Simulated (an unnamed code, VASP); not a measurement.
## Two plane-wave programs on C18N

```
C N
1.0
     7.39800    0.00000    0.00000
    -3.69900    6.40686    0.00000
     0.00000    0.00000   12.00000
C N
18 1
Direct
  0.99798 0.99536 0.08419
  0.21704 0.10800 0.07559
  0.99798 0.33543 0.08421
  0.21704 0.44184 0.07561
  0.99666 0.66473 0.07743
  0.21668 0.77475 0.07667
  0.32879 0.99771 0.07564
  0.54779 0.11033 0.08428
  0.32912 0.33097 0.07662
  0.54913 0.44098 0.07744
  0.32879 0.66388 0.07563
  0.54779 0.77028 0.08424
  0.65376 0.99328 0.11030
  0.89210 0.11245 0.11020
  0.66085 0.32986 0.08146
  0.88497 0.44191 0.08143
  0.66084 0.66381 0.08144
  0.88497 0.77589 0.08142
  0.77305 0.05295 0.21370
```

Alike in both runs: functional PBE; dispersion D3(BJ); k mesh 2 × 2 × 1; occupations fermi-dirac, width 0.02 eV; collinear spin.

The unnamed code relaxed the structure, and its values are those at the end. VASP's run is a single point on that final structure, the one shown.

|  | VASP | unnamed code |
| --- | --- | --- |
| version | VASP 6.6.1 | unnamed code |
| potentials or method | VASP PAW PBE potentials, release 64 (C, N) | scalar-relativistic, plane waves, PAW |
| plane-wave cutoff (eV) | 520 | 420 |
| valence electrons in the cell | 77 | 77 |

```tsv
	VASP	unnamed code	unnamed code less VASP
rms of the force components (eV/Å)	0.035	0.019	-0.0156
net moment per atom (μB)	0.03	0.03	0.000
size of the moment on the site where the two differ most (μB)	0.36	0.28	-0.086
```

Site moments also hang on the region over which each program counts them.

The k mesh is coarse, so the values compare programs but aren't converged.

Run times:

|  | unnamed code | VASP |
| --- | --- | --- |
| wall time | 226 s | not given |
| run on | 1 thread | 1 core |
| processor | Arm Neoverse V1 | Intel Xeon 6975P-C (Granite Rapids) |
| launch command | `dft run input.yaml --threads 1 --pin off --max-ram 3072MiB --backend cpu --events-out ev --progress --plain --runs-dir out` | `mpirun -np 1 vasp_std > vasp.out` |

Each run was timed once on a shared host, so it is rough. The unnamed code's time covers its whole relaxation, of 10 steps. The unnamed code was a development build.
